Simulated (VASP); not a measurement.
A run of VASP 6.6.1:

INCAR

```
PREC = Accurate ; ENCUT = 500
EDIFF = 1E-6 ; ISMEAR = 0
SIGMA = 0.3 ; LREAL = False
LASPH = True ; NELM = 120
ALGO = Normal ; ISIF = 2
LWAVE = False ; LCHARG = False
GGA = RP ; NBANDS = 11
GGA_COMPAT = False
```

KPOINTS

```
Automatic mesh
0
Gamma
  4 4 4
```

File POSCAR:

```
Ra
1.0
   -2.5740000000      2.5740000000      2.5740000000
    2.5740000000     -2.5740000000      2.5740000000
    2.5740000000      2.5740000000     -2.5740000000
Ra
1
Direct
    0.0000000000      0.0000000000      0.0000000000
```

Potentials or basis: VASP PAW PBE potentials, release 64 (Ra_sv).

The run is started by

```sh
$ cat potpaw_PBE.64/Ra_sv/POTCAR > POTCAR
$ mpirun -np 1 vasp_std > vasp.out
```

Hardware: 1 thread of AMD EPYC 7R43 64-Core Processor (Zen 3) (shared host).

Estimate the wall time of this run.

Run time: 9.5 s on 1 thread of AMD EPYC 7R43 64-Core Processor (Zen 3) (shared host), peak memory 0.17 GiB. Counts: scf iterations 11, k points 8.
